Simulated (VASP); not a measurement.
Wanted: the native input for a VASP 6.6.1 run.

| Property | Result |
| --- | --- |
| Task | single point |
| Functional | PBE |
| Potentials or basis | VASP PAW PBE potentials, release 64 (Hf_pv, Si) |
| Cutoff | 520 eV |
| k mesh | 11 × 11 × 11 |
| Occupations | fermi-dirac, width 0.1 eV |
| Spin | no spin polarisation |
| Dipole correction | no |
| Further INCAR settings | ALGO = Normal; EDIFF = 1e-06; NBANDS = 14 |

The structure of HfSi (zincblende type) lies in POSCAR:

```
HfSi
1.0
    0.0000000000      2.8936757278      2.8936757278
    2.8936757278      0.0000000000      2.8936757278
    2.8936757278      2.8936757278      0.0000000000
Hf Si
1 1
Direct
    0.0000000000      0.0000000000      0.0000000000
    0.2500000000      0.2500000000      0.2500000000
```

These files were run (other wordings do the same):

INCAR

```
SYSTEM = HfSi
ALGO     = Normal         ! electronic algorithm
EDIFF    = 1E-6           ! SCF threshold, eV
ENCUT    = 520            ! plane-wave cutoff, eV
GGA      = PE             ! functional
ISIF     = 2              ! what is computed and relaxed
ISMEAR   = -1             ! smearing method
LASPH    = .TRUE.         ! aspherical terms in the spheres
LCHARG   = .FALSE.        ! write CHGCAR
LREAL    = .FALSE.        ! projectors in reciprocal space
LWAVE    = .FALSE.        ! write WAVECAR
NBANDS   = 14             ! bands
NELM     = 80             ! most SCF steps
PREC     = Accurate       ! precision mode
SIGMA    = 0.1            ! smearing width, eV
```

KPOINTS

```
k-points
0
G
  11 11 11
  0 0 0
```

Potentials or basis: VASP PAW PBE potentials, release 64 (Hf_pv, Si).

Launch:

```sh
$ cat potpaw_PBE.64/Hf_pv/POTCAR potpaw_PBE.64/Si/POTCAR > POTCAR
$ mpirun -np 1 vasp_std > vasp.out
```

It gave:

```json
{
 "Pressure": "11.0 GPa",
 "Band gap on the k mesh": "zero (bands 7 and 8 overlap by 0.06 eV)"
}
```

Caveat: the cell stands under pressure; spin-orbit coupling is left out, which moves the levels of the heavy elements.

Wall time 30 s on 1 thread of Intel Xeon 8259CL, with other jobs on the host, peak memory 0.19 GiB.
